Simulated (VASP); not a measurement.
A run of VASP 6.6.1:

File INCAR:

```
SYSTEM = InP
ALGO     = Normal         ! electronic algorithm
DIPOL    = 0.5 0.5 0.500
EDIFF    = 1E-6           ! SCF threshold, eV
ENCUT    = 400            ! plane-wave cutoff, eV
GGA      = PE             ! functional
GGA_COMPAT= .FALSE.      
IDIPOL   = 3            
ISIF     = 2              ! what is computed and relaxed
ISMEAR   = 0              ! smearing method
IVDW     = 12             ! dispersion correction
LASPH    = .TRUE.         ! aspherical terms in the spheres
LCHARG   = .FALSE.        ! write CHGCAR
LDIPOL   = .TRUE.       
LREAL    = .FALSE.        ! projectors in reciprocal space
LWAVE    = .FALSE.        ! write WAVECAR
NBANDS   = 16             ! bands
NELM     = 120            ! most SCF steps
NELMDL   = -8           
PREC     = Accurate       ! precision mode
SIGMA    = 0.02           ! smearing width, eV
```

Contents of KPOINTS:

```
k-points
0
G
  9 9 1
  0 0 0
```

File POSCAR:

```
InP
1.0
    4.2100000000      0.0000000000      0.0000000000
   -2.1050000000      3.6459669499      0.0000000000
    0.0000000000      0.0000000000     28.0000000000
In P
1 1
Direct
    0.3333333333      0.6666666667      0.5000000000
    0.6666666667      0.3333333333      0.5000000000
```

Potentials or basis: VASP PAW PBE potentials, release 64 (In_d, P).

Command:

```bash
$ cat potpaw_PBE.64/In_d/POTCAR potpaw_PBE.64/P/POTCAR > POTCAR
$ mpirun -np 1 vasp_std > vasp.out
```

Hardware: 1 thread of Intel(R) Xeon(R) Processor (Emerald Rapids), on a shared host.

Problem. Estimate the wall time of this run.

Solution. It took 59 s on 1 thread of Intel(R) Xeon(R) Processor (Emerald Rapids) (shared host), peak memory 0.4 GiB. Counts: scf iterations 26, k points 12.
